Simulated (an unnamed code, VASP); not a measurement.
**One calculation of Pt, two programs**

File INCAR:

```
SYSTEM = Pt
PREC     = Accurate       ! precision mode
ENCUT    = 500            ! plane-wave cutoff, eV
EDIFF    = 1E-6           ! SCF threshold, eV
ISMEAR   = 1              ! smearing method
SIGMA    = 0.1            ! smearing width, eV
LREAL    = .False.        ! projectors in reciprocal space
LASPH    = .True.         ! aspherical terms in the spheres
NELM     = 120            ! most SCF steps
ALGO     = Normal         ! electronic algorithm
ISIF     = 2              ! what is computed and relaxed
LWAVE    = .False.        ! write WAVECAR
LCHARG   = .False.        ! write CHGCAR
GGA      = PE             ! functional
NBANDS   = 94             ! bands
GGA_COMPAT= .False.
```

Contents of KPOINTS:

```
Automatic mesh
0
Gamma
  6 6 6
  0 0 0
```

The input POSCAR:

```
Pt
1.0
   -3.9695466962      3.9695466962      3.9695466962
    3.9695466962     -3.9695466962      3.9695466962
    3.9695466962      3.9695466962     -3.9695466962
Pt
16
Direct
    0.0000000000      0.0000000000      0.0000000000
    0.0000000000      0.2500000000      0.7500000000
    0.0000000000      0.5000000000      0.5000000000
    0.0000000000      0.7500000000      0.2500000000
    0.2500000000      0.0000000000      0.7500000000
    0.2500000000      0.2500000000      0.5000000000
    0.2500000000      0.5000000000      0.2500000000
    0.2500000000      0.7500000000      0.0000000000
    0.5000000000      0.0000000000      0.5000000000
    0.5000000000      0.2500000000      0.2500000000
    0.5000000000      0.5000000000      0.0000000000
    0.5000000000      0.7500000000      0.7500000000
    0.7500000000      0.0000000000      0.2500000000
    0.7500000000      0.2500000000      0.0000000000
    0.7500000000      0.5000000000      0.7500000000
    0.7500000000      0.7500000000      0.5000000000
```

Input for the unnamed code:

```yaml
crystal:
  lattice:
    - [-3.9695466962, 3.9695466962, 3.9695466962]
    - [3.9695466962, -3.9695466962, 3.9695466962]
    - [3.9695466962, 3.9695466962, -3.9695466962]
  atoms:
    - { symbol: Pt, position: [0.0, 0.0, 0.0] }
    - { symbol: Pt, position: [0.0, 0.25, 0.75] }
    - { symbol: Pt, position: [0.0, 0.5, 0.5] }
    - { symbol: Pt, position: [0.0, 0.75, 0.25] }
    - { symbol: Pt, position: [0.25, 0.0, 0.75] }
    - { symbol: Pt, position: [0.25, 0.25, 0.5] }
    - { symbol: Pt, position: [0.25, 0.5, 0.25] }
    - { symbol: Pt, position: [0.25, 0.75, 0.0] }
    - { symbol: Pt, position: [0.5, 0.0, 0.5] }
    - { symbol: Pt, position: [0.5, 0.25, 0.25] }
    - { symbol: Pt, position: [0.5, 0.5, 0.0] }
    - { symbol: Pt, position: [0.5, 0.75, 0.75] }
    - { symbol: Pt, position: [0.75, 0.0, 0.25] }
    - { symbol: Pt, position: [0.75, 0.25, 0.0] }
    - { symbol: Pt, position: [0.75, 0.5, 0.75] }
    - { symbol: Pt, position: [0.75, 0.75, 0.5] }
basis:
  ecutwfc: 420
  xc_grid: 2
hamiltonian:
  xc: pbe
  pseudopotentials: { kind: paw, paw: { folder: soft_1 } }
kpoints:
  mp_grid: { grid: [6, 6, 6] }
scf:
  occupations: { method: methfessel_paxton, width: 0.1 }
  max_iter: 120
output:
  forces: true
  stress: true
```

Alike in both runs: task single point; functional PBE; k mesh 6 × 6 × 6; occupations methfessel-paxton of order 1, width 0.1 eV; no spin polarisation.

|  | VASP | unnamed code |
| --- | --- | --- |
| version | VASP 6.6.1 | unnamed code |
| potentials or method | VASP PAW PBE potentials, release 64 (Pt) | plane-wave PAW DFT |
| plane-wave cutoff (eV) | 500 | 420 |
| valence electrons in the cell | 160 | 288 |

```csv
,VASP,unnamed code,unnamed code less VASP
pressure (GPa),-0.4,0.0,+0.45
```

The functional is the same, so the differences come from potentials, cutoffs and numerics. VASP's potentials hold 160 valence electrons a cell and the unnamed code's 288, so a difference there can come from the potentials and not from the codes.

Neither program's run includes spin-orbit coupling.

Time and hardware:

|  | unnamed code | VASP |
| --- | --- | --- |
| wall time | 16 s | not given |
| run on | 2 threads | 1 core |
| processor | AMD EPYC 7R13 (Zen 3) | virtual AMD Turin |
| GPUs | 1 NVIDIA H100 GPU | none |
| launch command | not recorded | `mpirun -np 1 vasp_std > vasp.out` |

Each run was timed once on a shared host, so it is rough. A time includes anything else that the run computed. The unnamed code was a development build. These times show the scale of the cost.
